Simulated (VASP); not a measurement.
A run of VASP 6.6.1 is set up as follows.

The input INCAR:

```
  PREC = Accurate
  ENCUT = 600
  EDIFF = 1E-6
  ISMEAR = 0
  SIGMA = 0.01
  LREAL = False
  LASPH = True
  NELM = 120
  ALGO = Normal
  ISIF = 2
  LWAVE = False
  LCHARG = False
  GGA = PS
  NBANDS = 24
  GGA_COMPAT = False
```

The input KPOINTS:

```
regular mesh
0
Gamma
  4 4 2
```

Contents of POSCAR:

```
Ba2SO
1.0
    4.2930151414      0.0000000000      0.0000000000
    0.0000000000      4.2930151414      0.0000000000
    0.0000000000      0.0000000000      6.0775336327
O Ba S
1 2 1
Direct
    0.0000000000      0.0000000000      0.0000000000
    0.0000000000      0.0000000000      0.5000000000
    0.5000000000      0.5000000000      0.0000000000
    0.5000000000      0.5000000000      0.5000000000
```

Potentials or basis: VASP PAW PBE potentials, release 64 (O, Ba_sv, S).

The run is started by

```sh
$ cat potpaw_PBE.64/O/POTCAR potpaw_PBE.64/Ba_sv/POTCAR potpaw_PBE.64/S/POTCAR > POTCAR
$ mpirun -np 1 vasp_std > vasp.out
```

Q: What does it give for the band gap on the k mesh?

A: 1.49 eV.

Q: What does it give for the pressure?

A: -0.7 GPa.

Stress tensor (GPa, compression positive):
```
-1.10  0.00  0.00
 0.00 -1.10  0.00
 0.00  0.00  0.06
```

Caveat: the k points lie up to 0.52 Å⁻¹ apart; the PAW data sets were made with another functional, which shifts forces and pressure a little; spin-orbit coupling is left out, which moves the levels of the heavy elements. A k mesh can miss the band edges.

Run time: the PBEsol single point behind this (4 atoms in its input) took 40 s (wall time) on one MPI rank of Intel Xeon 8481C. The host was shared with other jobs.
